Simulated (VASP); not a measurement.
# In (P6_3/mmc) in VASP: notebook, part 2 of 2

VASP 6.6.1. The steps go on from the part before.

## Step 5: Single point, revPBE

This run uses another cell than the first one, of 28.44 Å³/atom.

Input file INCAR:

```
  ALGO = Normal
  EDIFF = 1E-6
  ENCUT = 520
  GGA = RE
  ISIF = 2
  ISMEAR = -1
  LASPH = True
  LCHARG = False
  LREAL = False
  LWAVE = False
  NBANDS = 34
  NELM = 80
  PREC = Accurate
  SIGMA = 0.1
```

Input file KPOINTS:

```
k-points
0
Gamma
  14 14 4
```

Input file POSCAR:

```
In
1.0
    3.4325988066      0.0000000000      0.0000000000
   -1.7162994033      2.9727177675      0.0000000000
    0.0000000000      0.0000000000     11.1493578123
In
4
Direct
    0.0000000000      0.0000000000      0.0000000000
    0.0000000000      0.0000000000      0.5000000000
    0.3333333333      0.6666666667      0.2500000000
    0.6666666667      0.3333333333      0.7500000000
```

Potentials or basis: VASP PAW PBE potentials, release 64 (In_d).

The run is started by

```
> cat potpaw_PBE.64/In_d/POTCAR > POTCAR
> mpirun -np 1 vasp_std > vasp.out
```

OUTCAR:

```text
EDIFF = 1E-6
   ENCUT = 520
   GGA = RE
   ISIF = 2
   ISMEAR = -1
   LASPH = True
   LREAL = False
   NELM = 80
   PREC = Accurate

 ion  position               nearest neighbor table
   1  0.000  0.000  0.000-   3 3.42   4 3.42   3 3.42   4 3.42   4 3.42   3 3.42
   2  0.000  0.000  0.500-   3 3.42   4 3.42   3 3.42   4 3.42   4 3.42   3 3.42
   3  0.333  0.667  0.250-   1 3.42   2 3.42   1 3.42   2 3.42   1 3.42   2 3.42
   4  0.667  0.333  0.750-   1 3.42   2 3.42   1 3.42   2 3.42   1 3.42   2 3.42

  LATTYP: Found a hexagonal cell.
 ALAT       =     3.4325988066
 C/A-ratio  =     3.2480806644

  Lattice vectors:

 A1 = (   3.4325988066,   0.0000000000,   0.0000000000)
 A2 = (  -1.7162994033,   2.9727177675,   0.0000000000)
 A3 = (   0.0000000000,   0.0000000000,  11.1493578123)

Analysis of symmetry for initial positions (statically):
=====================================================================
 Subroutine PRICEL returns:
 Original cell was already a primitive cell.

 Routine SETGRP: Setting up the symmetry group for a
 hexagonal supercell.

 Subroutine GETGRP returns: Found 24 space group operations
[... 170 lines left out ...]

 E-fermi :   6.7183     XC(G=0):  -9.7916

 val. band max:        6.7153758596   @ k =   0.2857   0.0714   0.5000
 cond. band min:       6.7396124440   @ k =   0.4286   0.1429   0.2500
 fundamental gap:      0.0242365843
 Fermi energy:         6.7182939174

 k-point     1 :       0.0000    0.0000    0.0000
  band No.  band energies     occupation
      1      -7.9311      2.00000
      2      -7.9069      2.00000
      3      -7.8964      2.00000
      4      -7.8911      2.00000
      5      -7.8911      2.00000
      6      -7.8853      2.00000
[... 877 lines left out ...]
     33       9.5875      0.00000
     34      10.1952      0.00000

 [... further k-points ...]

------------------------ aborting loop because EDIFF is reached ----------------------------------------

  FORCE on cell =-STRESS in cart. coord.  units (eV):
  Direction    XX          YY          ZZ          XY          YZ          ZX
  --------------------------------------------------------------------------------------
  -------------------------------------------------------------------------------------
  Total       -0.0784951     -0.0784951      0.2179033      0.0000000      0.0000000      0.0000000
  in kB       -1.1054182     -1.1054182      3.0686537      0.0000000      0.0000000      0.0000000
  external PRESSURE =       0.2859391 kB  Pullay stress =       0.0000000 kB

 VOLUME and BASIS-vectors are now :
 -----------------------------------------------------------------------------
  energy-cutoff  :      520.00
  volume of cell :      113.77
      direct lattice vectors                 reciprocal lattice vectors
     3.432598807  0.000000000  0.000000000     0.291324462  0.168196256  0.000000000
    -1.716299403  2.972717767  0.000000000     0.000000000  0.336392513  0.000000000
     0.000000000  0.000000000 11.149357812     0.000000000  0.000000000  0.089691264

 POSITION                                       TOTAL-FORCE (eV/Angst)
 -----------------------------------------------------------------------------------
      0.00000      0.00000      0.00000        -0.000000      0.000000     -0.000000
      0.00000      0.00000      5.57468        -0.000000      0.000000     -0.000000
     -0.00000      1.98181      2.78734         0.000000      0.000000      0.000000
      1.71630      0.99091      8.36202        -0.000000     -0.000000      0.000000
 -----------------------------------------------------------------------------------
    total drift:                                0.000000     -0.000000      0.000000

  FREE ENERGIE OF THE ION-ELECTRON SYSTEM (eV)
  ---------------------------------------------------
  free  energy   TOTEN  =        -9.0624040619 eV

  energy  without entropy=       -8.9971718119  energy(sigma->0) =       -9.02978794
```

OSZICAR:

```text
N       E                     dE             d eps       ncg     rms          rms(c)
DAV:   1     0.500482437810E+03    0.50048E+03   -0.24938E+04  4896   0.207E+03
DAV:   2     0.410976952511E+02   -0.45938E+03   -0.45173E+03  4904   0.477E+02
DAV:   3    -0.704103092866E+01   -0.48139E+02   -0.47573E+02  5694   0.179E+02
DAV:   4    -0.901291950004E+01   -0.19719E+01   -0.19658E+01  5806   0.404E+01
DAV:   5    -0.912257429694E+01   -0.10965E+00   -0.10965E+00  7960   0.716E+00    0.373E+00
DAV:   6    -0.907036043821E+01    0.52214E-01   -0.12300E-01  6352   0.437E+00    0.192E+00
DAV:   7    -0.906223950584E+01    0.81209E-02   -0.48399E-02  6444   0.251E+00    0.389E-01
DAV:   8    -0.906231742191E+01   -0.77916E-04   -0.48095E-03  5884   0.782E-01    0.454E-02
DAV:   9    -0.906239370826E+01   -0.76286E-04   -0.28954E-04  8710   0.180E-01    0.283E-02
DAV:  10    -0.906239972544E+01   -0.60172E-05   -0.24544E-05  5788   0.660E-02    0.156E-02
DAV:  11    -0.906240420002E+01   -0.44746E-05   -0.69221E-06  4686   0.201E-02    0.214E-03
DAV:  12    -0.906240406192E+01    0.13810E-06   -0.42710E-07  2848   0.106E-02
   1 F= -.90624041E+01 E0= -.90297879E+01  d E =-.652323E-01
```

Wall time 3.3 min (1 thread of AMD EPYC 7R13 (Zen 3), shared host); peak memory 0.33 GiB.

What came out:

```
Free energy            : -9.0624 eV
Pressure               : 0.0 GPa
Band gap on the k mesh : zero (bands 26 and 27 overlap by 4.53 eV)
```

Stress tensor (GPa, compression positive):
```
-0.11  0.00  0.00
 0.00 -0.11  0.00
 0.00  0.00  0.31
```

Caveat: the PAW data sets were made with another functional, which shifts forces and pressure a little; spin-orbit coupling is left out, which moves the levels of the heavy elements.

## Step 6: Overview

```tsv
cell	k mesh	gap on the mesh (eV)	pressure (GPa)
a = 3.478, b = 3.478, c = 11.296 Å, angles 90.0, 90.0, 120.0°, 4 atoms	12 × 12 × 4	none	-1.1
a = 3.522, b = 3.522, c = 11.439 Å, angles 90.0, 90.0, 120.0°, 4 atoms	12 × 12 × 4	none	-2.0
a = 3.565, b = 3.565, c = 11.579 Å, angles 90.0, 90.0, 120.0°, 4 atoms	12 × 12 × 4	none	-2.6
a = 3.433, b = 3.433, c = 11.149 Å, angles 90.0, 90.0, 120.0°, 4 atoms	14 × 14 × 4	none	0.0
```

Alike in all rows: task single point; level revPBE; potentials or basis VASP PAW PBE potentials, release 64 (In_d); no spin polarisation; cutoff (eV) 520; smearing fermi-dirac 0.1 eV.

Caveats: the PAW data sets were made with another functional, which shifts forces and pressure a little; spin-orbit coupling is left out, which moves the levels of the heavy elements.

Absolute energies hang on the potentials; compare differences alone.

The gap in the log of VASP goes by the Fermi energy; the results here count the filled bands.